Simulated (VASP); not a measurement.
**TaN: single point with r2SCAN**

TaN:

```xyz
2
Lattice="2.8398 0.0000 0.0000 -1.4199 2.4593 0.0000 0.0000 0.0000 2.8061" Properties=species:S:1:pos:R:3 pbc="T T T"
Ta    0.0000    1.6396    1.4031
N     0.0000    0.0000    0.0000
```

```yaml
Program: VASP 6.6.1
Task: single point
Functional: r2SCAN
Potentials_or_basis: VASP PAW PBE potentials, release 64 (Ta_pv, N)
Cutoff: 520 eV
k_mesh: 18 × 18 × 14
Occupations: gaussian, width 0.1 eV
Spin: no spin polarisation
```

The pressure is 43.8 GPa and the band gap on the k mesh is zero (bands 8 and 9 overlap by 0.29 eV).

Stress tensor (GPa, compression positive):
```
43.69  0.00  0.00
 0.00 43.69  0.00
 0.00  0.00 44.02
```

Levels at points of the mesh, in eV from the Fermi level:
| k point | band 4 | band 5 | band 6 | band 7 | band 8 | band 9 | band 10 | band 11 | band 12 | band 13 |
| --- | --- | --- | --- | --- | --- | --- | --- | --- | --- | --- |
| (0.00, 0.00, 0.00) | -19.52 | -5.20 | -5.20 | -4.86 | -3.27 | 3.33 | 4.21 | 4.21 | 4.81 | 4.81 |
| (0.50, 0.00, 0.00) | -16.85 | -9.13 | -6.01 | -4.01 | -3.52 | 3.60 | 4.85 | 6.12 | 6.28 | 8.89 |
| (0.00, 0.00, 0.50) | -16.32 | -10.30 | -4.25 | -4.25 | -0.10 | -0.10 | 2.59 | 4.00 | 4.00 | 9.86 |
| (0.50, 0.00, 0.50) | -17.45 | -8.19 | -6.82 | -6.46 | -0.28 | 5.23 | 6.34 | 6.98 | 8.47 | 11.06 |

Wall time 3.4 min on 1 thread of Intel(R) Xeon(R) Platinum 8375C CPU @ 2.90GHz (Ice Lake), on a shared host, peak memory 0.22 GiB.

Caveat: the cell stands under pressure; the PAW data sets were made with another functional, which shifts forces and pressure a little; spin-orbit coupling is left out, which moves the levels of the heavy elements.
